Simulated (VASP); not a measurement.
# HfC (Imm2) in VASP: single point with PBE

Aim: the single point of HfC with PBE.

Everything below comes from runs of VASP 6.6.1. Logs are shortened: lines on timing, memory, paths and dates and some standing lists are left out, and cuts for length are marked.

## (1) The cell of the first run

The structure is orthorhombic, space group Imm2 (No. 44). The conventional cell has a = 3.567 Å, b = 3.567 Å, c = 5.044 Å, α = 90.00°, β = 90.00°, γ = 90.00°. Hf (site symmetry mm2) has 4 C at 2.08 to 2.31 Å within 2.7 Å. C (site symmetry mm2) has 4 Hf at 2.08 to 2.31 Å within 2.7 Å.

## (2) Single point, PBE (atom 2 (C) moved 0.2 Å along y)

INCAR

```
SYSTEM = HfC
PREC = Accurate ; ENCUT = 520
EDIFF = 1E-6 ; ISMEAR = 0
SIGMA = 0.05 ; LREAL = .False.
LASPH = .True. ; NELM = 80
ALGO = Normal ; ISIF = 2
LWAVE = .False. ; LCHARG = .False.
GGA = PE ; NBANDS = 14
```

KPOINTS

```
Automatic mesh
0
Gamma
  12 12 12
  0 0 0
```

POSCAR

```
HfC
1.0
    0.0000000000      2.5221072291      2.5221072291
    2.5221072291      0.0000000000      2.5221072291
    2.5221072291      2.5221072291      0.0000000000
Hf C
1 1
Direct
    0.0000000000      0.0000000000      0.0000000000
    0.2896493848      0.2103506152      0.2896493848
```

Potentials or basis: VASP PAW PBE potentials, release 64 (Hf_pv, C).

Started as:

```console
$ cat potpaw_PBE.64/Hf_pv/POTCAR potpaw_PBE.64/C/POTCAR > POTCAR
$ mpirun -np 1 vasp_std > vasp.out
```

OUTCAR:

```text
SYSTEM = HfC
   PREC = Accurate
   ENCUT = 520
   EDIFF = 1E-6
   ISMEAR = 0
   LREAL = .False.
   LASPH = .True.
   NELM = 80
   ISIF = 2
   GGA = PE

 ion  position               nearest neighbor table
   1  0.000  0.000  0.000-   2 2.08   2 2.08   2 2.31   2 2.31
   2  0.290  0.210  0.290-   1 2.08   1 2.08   1 2.31   1 2.31

  LATTYP: Found a face centered cubic cell.
 ALAT       =     5.0442144582

  Lattice vectors:

 A1 = (   0.0000000000,   2.5221072291,   2.5221072291)
 A2 = (   2.5221072291,   0.0000000000,   2.5221072291)
 A3 = (   2.5221072291,   2.5221072291,   0.0000000000)

Analysis of symmetry for initial positions (statically):
=====================================================================
 Subroutine PRICEL returns:
 Original cell was already a primitive cell.

 Routine SETGRP: Setting up the symmetry group for a
 face centered cubic supercell.

 Subroutine GETGRP returns: Found  4 space group operations
 (whereof  4 operations were pure point group operations)
 out of a pool of 48 trial point group operations.

The static configuration has the point symmetry C_2v.

Analysis of symmetry for dynamics (positions and initial velocities):
=====================================================================
 Subroutine PRICEL returns:
 Original cell was already a primitive cell.

 Routine SETGRP: Setting up the symmetry group for a
 face centered cubic supercell.

 Subroutine GETGRP returns: Found  4 space group operations
 (whereof  4 operations were pure point group operations)
 out of a pool of 48 trial point group operations.

The dynamic configuration has the point symmetry C_2v.

 Subroutine INISYM returns: Found  4 space group operations
 (whereof  4 operations are pure point group operations),
 and found     1 'primitive' translations

----------------------------------------------------------------------------------------

                                     Primitive cell

  volume of cell :      32.0864

  direct lattice vectors                    reciprocal lattice vectors
     0.000000000  2.522107229  2.522107229    -0.198246924  0.198246924  0.198246924
     2.522107229  0.000000000  2.522107229     0.198246924 -0.198246924  0.198246924
     2.522107229  2.522107229  0.000000000     0.198246924  0.198246924 -0.198246924

  length of vectors
     3.566798249  3.566798249  3.566798249     0.343373745  0.343373745  0.343373745

  position of ions in fractional coordinates (direct lattice)
     0.000000000  0.000000000  0.000000000
     0.289649385  0.210350615  0.289649385

  ion indices of the primitive-cell ions
   primitive index   ion index
                 1           1
                 2           2

----------------------------------------------------------------------------------------

 KPOINTS: Automatic mesh

Automatic generation of k-mesh.
 Grid dimensions read from file:
 generate k-points for:   12   12   12

 Generating k-lattice:

  Cartesian coordinates                     Fractional coordinates (reciprocal lattice)
    -0.016520577  0.016520577  0.016520577     0.083333333  0.000000000  0.000000000
     0.016520577 -0.016520577  0.016520577     0.000000000  0.083333333  0.000000000
     0.016520577  0.016520577 -0.016520577     0.000000000  0.000000000  0.083333333

  Length of vectors
     0.028614479  0.028614479  0.028614479

  Shift w.r.t. Gamma in fractional coordinates (k-lattice)
     0.000000000  0.000000000  0.000000000

 Subroutine IBZKPT returns following result:
 ===========================================

 Found    280 irreducible k-points:

 Following reciprocal coordinates:
            Coordinates               Weight
  0.000000  0.000000  0.000000      1.000000
  0.083333  0.000000  0.000000      4.000000
  0.000000  0.083333  0.000000      4.000000
  0.166667  0.000000  0.000000      4.000000
  0.000000  0.166667  0.000000      4.000000
  0.250000  0.000000  0.000000      4.000000
[... 16 lines left out ...]
  0.250000  0.166667  0.250000      4.000000
  0.333333  0.083333  0.000000      8.000000
 [... further k-points ...]
   k-points           NKPTS =    280   k-points in BZ     NKDIM =    280   number of bands    NBANDS=     14
   number of dos      NEDOS =    301   number of ions     NIONS =      2
   total plane-waves  NPLWV =  21952
   dimension x,y,z NGX =    28 NGY =   28 NGZ =   28
   dimension x,y,z NGXF=    56 NGYF=   56 NGZF=   56
   ions per type =               1   1
   NGX,Y,Z   is equivalent  to a cutoff of  13.05, 13.05, 13.05 a.u.
   NGXF,Y,Z  is equivalent  to a cutoff of  26.10, 26.10, 26.10 a.u.
 SYSTEM =  HfC
   PREC   = accura    normal or accurate (medium, high low for compatibility)
   ISTART =      0    job   : 0-new  1-cont  2-samecut
   ICHARG =      2    charge: 1-file 2-atom 10-const
   ISPIN  =      1    spin polarized calculation?
   LNONCOLLINEAR =      F non collinear calculations
   LSORBIT =      F    spin-orbit coupling
   LASPH  =      T    aspherical Exc in radial PAW
   ENCUT  =  520.0 eV  38.22 Ry    6.18 a.u.   6.63  6.63  6.63*2*pi/ulx,y,z
   NELM   =     80;   NELMIN=  2; NELMDL= -5     # of ELM steps
   EDIFF  = 0.1E-05   stopping-criterion for ELM
   LREAL  =      F    real-space projection
   EDIFFG = 0.1E-04   stopping-criterion for IOM
   NSW    =      0    number of steps for IOM
   IBRION =     -1    ionic relax: 0-MD 1-quasi-New 2-CG
   NFREE  =      0    steps in history (QN), initial steepest desc. (CG)
   ISIF   =      2    stress and relaxation
   ISYM   =      2    0-nonsym 1-usesym 2-fastsym
   POTIM  = 0.5000    time-step for ionic-motion
   TEBEG  =    0.0;   TEEND  =   0.0 temperature during run
   PSTRESS=    0.0 pullay stress
   NELECT =      14.0000    total number of electrons
   NUPDOWN=      -1.0000    fix difference up-down
   EMIN   =  10.00;   EMAX   =-10.00  energy-range for DOS
   EFERMI =   0.00;   METHOD = LEGACY
   ISMEAR =     0;   SIGMA  =   0.05  broadening in eV -4-tet -1-fermi 0-gaus
   EFERMI_NEDOS =   21; number of points for ismear=-14 and -15
   IALGO  =     38    algorithm
   IMIX   =      4    mixing-type and parameters
     AMIX     =   0.40;   BMIX     =  1.00
     AMIX_MAG =   1.60;   BMIX_MAG =  1.00
  volume/ion in A,a.u.               =      16.04       108.26
  Fermi-wavevector in a.u.,A,eV,Ry     =   1.241683  2.346440 20.977135  1.541776
  Thomas-Fermi vector in A             =   2.376070
   LORBIT       =      0    0 simple, 1 ext, 2 COOP (PROOUT), +10 PAW based schemes
   GGA     = PE    functional components
   LHFCALC =     F    Hartree Fock is set to
   AEXX    =    0.0000 exact exchange contribution
   IVDW    =     0    specifies the selected vdW correction
   LEPSILON=     F    determine dielectric tensor
   LRPA    =     F    only Hartree local field effects (RPA)
 non-spin polarized calculation
 Gauss-broadening in eV      SIGMA  =   0.05
  energy-cutoff  :      520.00
  volume of cell :       32.09
 maximum number of plane-waves:       886
   NGX = 13   NGY = 13   NGZ = 13

 number of electron      14.0000000 magnetization

 Free energy of the ion-electron system (eV)
  ---------------------------------------------------
  ext. energy  EPLUGINS =         0.00000000
  ---------------------------------------------------
  free energy    TOTEN  =       -19.51172918 eV

  energy without entropy =      -19.51168134  energy(sigma->0) =      -19.51170526

 E-fermi :   3.8435     XC(G=0): -10.8022

 val. band max:        3.8383463465   @ k =   0.5000   0.0000   0.5000
 cond. band min:       3.8872094988   @ k =   0.4167   0.0833  -0.3333
 fundamental gap:      0.0488631523
 Fermi energy:         3.8434725363

 k-point     1 :       0.0000    0.0000    0.0000
  band No.  band energies     occupation
      1     -26.0306      2.00000
      2     -25.9723      2.00000
      3     -25.9429      2.00000
      4      -6.9852      2.00000
      5       1.2223      2.00000
      6       1.3054      2.00000
      7       1.7350      2.00000
      8       6.7160      0.00000
      9       7.2382      0.00000
     10       7.2688      0.00000
     11      11.4831      0.00000
     12      13.3537      0.00000
     13      13.9070      0.00000
     14      17.2007      0.00000

 k-point     2 :       0.0833    0.0000    0.0000
  band No.  band energies     occupation
      1     -26.0335      2.00000
      2     -25.9849      2.00000
      3     -25.9569      2.00000
      4      -6.8640      2.00000
      5       1.0870      2.00000
      6       1.3760      2.00000
      7       1.7820      2.00000
      8       6.8319      0.00000
      9       7.1108      0.00000
     10       7.3448      0.00000
     11      11.7391      0.00000
     12      13.3210      0.00000
     13      13.7530      0.00000
     14      16.3668      0.00000

 k-point     3 :       0.0000    0.0833    0.0000
  band No.  band energies     occupation
      1     -26.0461      2.00000
      2     -25.9804      2.00000
      3     -25.9460      2.00000
      4      -6.8828      2.00000
      5       1.2442      2.00000
      6       1.2825      2.00000
      7       1.6395      2.00000
      8       6.8946      0.00000
      9       7.1555      0.00000
     10       7.4091      0.00000
     11      11.4329      0.00000
     12      13.4065      0.00000
     13      13.9738      0.00000
     14      17.3042      0.00000

 k-point     4 :       0.1667    0.0000    0.0000
  band No.  band energies     occupation
      1     -26.0415      2.00000
      2     -26.0402      2.00000
      3     -25.9739      2.00000
      4      -6.5277      2.00000
      5       0.7636      2.00000
      6       1.6187      2.00000
      7       1.8947      2.00000
      8       6.7202      0.00000
      9       6.9079      0.00000
     10       7.9135      0.00000
     11      12.2332      0.00000
     12      12.9254      0.00000
     13      13.4573      0.00000
     14      14.7839      0.00000

 k-point     5 :       0.0000    0.1667    0.0000
  band No.  band energies     occupation
      1     -26.0954      2.00000
      2     -25.9951      2.00000
      3     -25.9547      2.00000
      4      -6.6015      2.00000
      5       0.9742      2.00000
      6       1.4421      2.00000
      7       1.5900      2.00000
      8       6.9540      0.00000
      9       6.9947      0.00000
     10       8.1616      0.00000
     11      11.2508      0.00000
[... 276 lines left out ...]
 k-point    22 :       0.0833    0.0000    0.2500
  band No.  band energies     occupation
      1     -26.1004      2.00000
      2     -26.0596      2.00000
      3     -25.9818      2.00000
      4      -6.1732      2.00000
      5       0.4596      2.00000
      6       1.7925      2.00000
      7       2.0828      2.00000
      8       6.0963      0.00000
      9       7.3511      0.00000
     10       8.7220      0.00000
     11      11.9472      0.00000
     12      12.3675      0.00000
     13      13.3371      0.00000
     14      14.2174      0.00000

 k-point    23 :       0.2500    0.1667    0.2500
  band No.  band energies     occupation
      1     -26.1386      2.00000
      2     -26.0195      2.00000
      3     -25.9733      2.00000
      4      -6.2564      2.00000
      5       0.5872      2.00000
      6       1.6700      2.00000
      7       1.8273      2.00000
      8       6.3751      0.00000
      9       7.3460      0.00000
     10       8.8350      0.00000
     11      11.2486      0.00000
     12      13.2818      0.00000
     13      13.5851      0.00000
     14      14.5644      0.00000

 k-point    24 :       0.3333    0.0833    0.0000
  band No.  band energies     occupation
      1     -26.1799      2.00000
      2     -26.0647      2.00000
      3     -26.0091      2.00000
      4      -5.6569      2.00000
      5       0.4299      2.00000
      6       2.0083      2.00000
      7       2.2647      2.00000
      8       6.3050      0.00000
      9       7.3197      0.00000
     10       8.2280      0.00000
     11      11.0670      0.00000
     12      11.9273      0.00000
     13      12.8883      0.00000
     14      14.0977      0.00000

 [... further k-points ...]

------------------------ aborting loop because EDIFF is reached ----------------------------------------

  FORCE on cell =-STRESS in cart. coord.  units (eV):
  Direction    XX          YY          ZZ          XY          YZ          ZX
  --------------------------------------------------------------------------------------
  -------------------------------------------------------------------------------------
  Total        0.8322270     -0.1119175      0.8322270      0.0000000      0.0000000     -2.2027515
  in kB       41.5558098     -5.5884035     41.5558098      0.0000000      0.0000000   -109.9905706
  external PRESSURE =      25.8410720 kB  Pullay stress =       0.0000000 kB

 VOLUME and BASIS-vectors are now :
 -----------------------------------------------------------------------------
  energy-cutoff  :      520.00
  volume of cell :       32.09
      direct lattice vectors                 reciprocal lattice vectors
     0.000000000  2.522107229  2.522107229    -0.198246924  0.198246924  0.198246924
     2.522107229  0.000000000  2.522107229     0.198246924 -0.198246924  0.198246924
     2.522107229  2.522107229  0.000000000     0.198246924  0.198246924 -0.198246924

 POSITION                                       TOTAL-FORCE (eV/Angst)
 -----------------------------------------------------------------------------------
      0.00000      0.00000      0.00000        -0.000000      2.457664     -0.000000
      1.26105      1.46105      1.26105         0.000000     -2.457664      0.000000
 -----------------------------------------------------------------------------------
    total drift:                               -0.000000     -0.000096     -0.000000

  FREE ENERGIE OF THE ION-ELECTRON SYSTEM (eV)
  ---------------------------------------------------
  free  energy   TOTEN  =       -19.5117291809 eV

  energy  without entropy=      -19.5116813394  energy(sigma->0) =      -19.51170526
```

Run time: 48 s. Hardware: 1 thread of Intel Xeon 6975P-C (Granite Rapids), shared host; peak memory 0.26 GiB.

What came out:

```
Free energy            : -19.5117 eV
Pressure               : 2.6 GPa
Largest force          : 2.458 eV/Å
Band gap on the k mesh : 0.05 eV (least direct gap 0.15 eV)
```

Forces on the atoms (eV/Å):
```
Hf   0.000  2.458  0.000
C    0.000 -2.458  0.000
```

Stress tensor (GPa, compression positive):
```
  4.16   0.00 -11.00
  0.00  -0.56   0.00
-11.00   0.00   4.16
```

Caveat: the cell differs from its parent crystal (atom 2 (C) moved 0.2 Å along y); spin-orbit coupling is left out, which moves the levels of the heavy elements; forces of over 1 eV/Å act on the atoms, so gaps and moduli don't describe the material at rest. A k mesh can miss the band edges.
